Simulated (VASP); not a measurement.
InGaP2, 4 atoms in the cell. It takes space group P-4m2 (No. 115, tetragonal). Conventional cell: a = 3.923 Å, b = 3.923 Å, c = 5.596 Å, α = 90.00°, β = 90.00°, γ = 90.00°. Ga (site symmetry -4m2) has 4 P at 2.34 Å within 3.1 Å. P (site symmetry 2mm) has 2 Ga at 2.34 Å and 2 In at 2.48 Å within 3.1 Å. Within 3.3 Å of In (site symmetry -4m2) lie 4 P at 2.48 Å.  This cell differs from its parent crystal: volume changed by -6%.

```yaml
Program: VASP 6.6.1
Task: single point
Functional: r2SCAN
Potentials_or_basis: VASP PAW PBE potentials, release 64 (Ga_d, P, In_d)
Cutoff: 550 eV
k_mesh: 6 × 6 × 4
Occupations: gaussian, width 0.01 eV
Spin: no spin polarisation
Dipole_correction: no
Further_INCAR_settings: ALGO = Normal; EDIFF = 1e-06; NBANDS = 26
```

Potentials or basis: VASP PAW PBE potentials, release 64 (Ga_d, P, In_d).

Launch:

```console
$ cat potpaw_PBE.64/Ga_d/POTCAR potpaw_PBE.64/P/POTCAR potpaw_PBE.64/In_d/POTCAR > POTCAR
$ cp INCAR.step1 INCAR
$ mpirun -np 1 vasp_std > vasp.out
$ cp INCAR.step2 INCAR
$ mpirun -np 1 vasp_std > vasp.out
```

Hardware: 1 thread of Intel(R) Xeon(R) 6975P-C (Granite Rapids), with other jobs on the host.

Q: How long does it take, and how much memory?

A: It took 2.1 min on 1 thread of Intel(R) Xeon(R) 6975P-C (Granite Rapids), with other jobs on the host, peak memory 0.25 GiB. Counts: k points 30.
